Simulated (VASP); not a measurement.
# SrAl15O24 (a cell with a defect) in VASP: notebook, part 3 of 3

VASP 6.6.1.

### Step 7. Single point, HSE06

Contents of POSCAR:

```
SrAl15O24
1.0
    2.4039417622      1.3879164235      4.3742070937
   -4.8078835245      2.7758328471      8.7484141875
    0.0000000000     -5.5516656942      8.7484141875
Al Sr O
15 1 24
Direct
    0.6736062911      0.3221136171      0.3279030524
    0.1494279555      0.0778129933      0.0719466042
    0.3477515336      0.1790347682      0.1745498417
    0.6378970995      0.3195224423      0.8332077152
    0.8358721492      0.4297273876      0.9316964398
    0.1641089768      0.0660909014      0.5738729539
    0.3739373135      0.1682956740      0.6727521034
    0.6366744525      0.8359341551      0.3179793563
    0.8582796581      0.9275634799      0.4225896676
    0.1380877381      0.5795032335      0.0710029858
    0.3411417390      0.6832674562      0.1710861242
    0.6457134568      0.8230039829      0.8237709706
    0.8531304132      0.9270598167      0.9237601285
    0.1334532703      0.5718050687      0.5782997645
    0.3365598871      0.6722760074      0.6836982061
    0.8949466231      0.4438692620      0.4437079443
    0.4500968126      0.0245561674      0.3717857673
    0.9583088259      0.1225418610      0.2757652865
    0.0590624019      0.3787254658      0.2067503057
    0.7461417530      0.2232959284      0.0284370585
    0.3480436788      0.2313911058      0.4734702335
    0.5410245786      0.4729153511      0.1304738006
    0.4441858348      0.0294703944      0.8735846492
    0.9465501820      0.1245298369      0.7763659232
    0.0413425556      0.3730006200      0.7160486771
    0.7731251204      0.2037583992      0.5328154694
    0.2373917827      0.2777969708      0.9733769589
    0.4642335485      0.4716853681      0.6698828073
    0.3944007735      0.5280600910      0.3783429341
    0.9327934864      0.6748908691      0.2322636557
    0.0614493118      0.8815755751      0.2198218295
    0.7417656219      0.7254411701      0.0240229462
    0.2506829680      0.7729678712      0.4711322463
    0.5560379932      0.9821684622      0.1167860707
    0.4377362729      0.5289227909      0.8797883060
    0.9117032946      0.6283634592      0.7842279368
    0.0551150032      0.8717068314      0.7218128428
    0.7429900080      0.7130699303      0.5253234430
    0.2556432470      0.7862101412      0.9577323305
    0.5695956644      0.9502834525      0.6293053350
```

Contents of INCAR.step1:

```
SYSTEM = SrAl15O24
ALGO = Normal
EDIFF = 1E-5
ENCUT = 520
GGA = PE
GGA_COMPAT = .False.
ISIF = 2
ISMEAR = -1
LASPH = .True.
LREAL = Auto
LWAVE = .True.
NBANDS = 126
NELECT = 200.0
NELM = 120
PREC = Accurate
SIGMA = 0.01
```

Contents of INCAR.step2:

```
SYSTEM = SrAl15O24
ALGO = Normal
EDIFF = 1E-6
ENCUT = 520
GGA = PE
GGA_COMPAT = .False.
HFSCREEN = 0.2079
ISIF = 2
ISMEAR = -1
ISTART = 1
LASPH = .True.
LCHARG = .True.
LELF = .True.
LHFCALC = .True.
LREAL = Auto
LVHAR = .True.
LWAVE = .False.
NBANDS = 126
NELECT = 200.0
NELM = 120
PREC = Accurate
PRECFOCK = Fast
SIGMA = 0.01
```

Contents of KPOINTS:

```
Automatic mesh
0
Gamma
  1 1 1
  0.25 0.25 0.25
```

Started as:

```console
> cat potpaw_PBE.64/Al/POTCAR potpaw_PBE.64/Sr_sv/POTCAR potpaw_PBE.64/O/POTCAR > POTCAR
> cp INCAR.step1 INCAR
> mpirun -np 1 vasp_std > vasp.out
> cp INCAR.step2 INCAR
> mpirun -np 1 vasp_std > vasp.out
```

It took 25 min on 1 thread of Oxide Virtual Turin-like, shared host; peak memory 0.71 GiB.

The run converged. Its results:

```
Free energy   : -346.2895 eV
Largest force : 0.263 eV/Å
```

Forces in eV/Å, atoms in the order of the input:
```
Al   0.025 -0.057  0.015
Al   0.007  0.005  0.048
Al  -0.014  0.003 -0.045
Al  -0.039  0.021  0.003
Al  -0.022  0.004 -0.019
Al  -0.009  0.026  0.043
Al  -0.010  0.056 -0.034
Al   0.020  0.042  0.003
Al   0.000  0.006 -0.008
Al  -0.026  0.011  0.036
Al  -0.036 -0.047 -0.054
Al   0.008 -0.014 -0.056
Al  -0.001  0.014  0.011
Al   0.027 -0.041  0.008
Al   0.044 -0.025 -0.060
Sr   0.005 -0.006 -0.069
O    0.088  0.004 -0.041
O    0.066  0.046  0.000
O    0.049  0.018 -0.092
O   -0.042  0.045 -0.028
O    0.169 -0.127  0.156
O   -0.034  0.071 -0.032
O    0.034  0.021 -0.007
O    0.026 -0.007 -0.027
O   -0.029 -0.025 -0.015
O    0.037 -0.070 -0.068
O    0.033 -0.052  0.002
O   -0.159 -0.096  0.159
O   -0.046  0.029 -0.066
O   -0.005  0.183  0.158
O   -0.038 -0.003  0.028
O   -0.034  0.042 -0.014
O   -0.032 -0.012 -0.008
O   -0.059 -0.016 -0.003
O    0.008 -0.041  0.040
O    0.003  0.001  0.028
O    0.015 -0.035 -0.013
O   -0.002  0.006 -0.006
O   -0.005 -0.007  0.008
O   -0.025  0.028  0.021
```

Levels at points of the mesh, in eV from the Fermi level:
```tsv
k point	band 96	band 97	band 98	band 99	band 100	band 101	band 102	band 103	band 104	band 105
(0.25, 0.25, 0.25)	-1.06	-0.95	-0.78	-0.42	-0.27	7.79	9.66	9.78	10.00	10.20
```

Caveat: the k points lie up to 1.22 Å⁻¹ apart, too coarse for converged energies, forces and pressures; the cell carries a net charge on a neutralising background, which shifts energy and pressure; the cell is charged against a uniform background, so pressure and absolute levels hang on convention; the PAW data sets were made with another functional, which shifts forces and pressure a little.
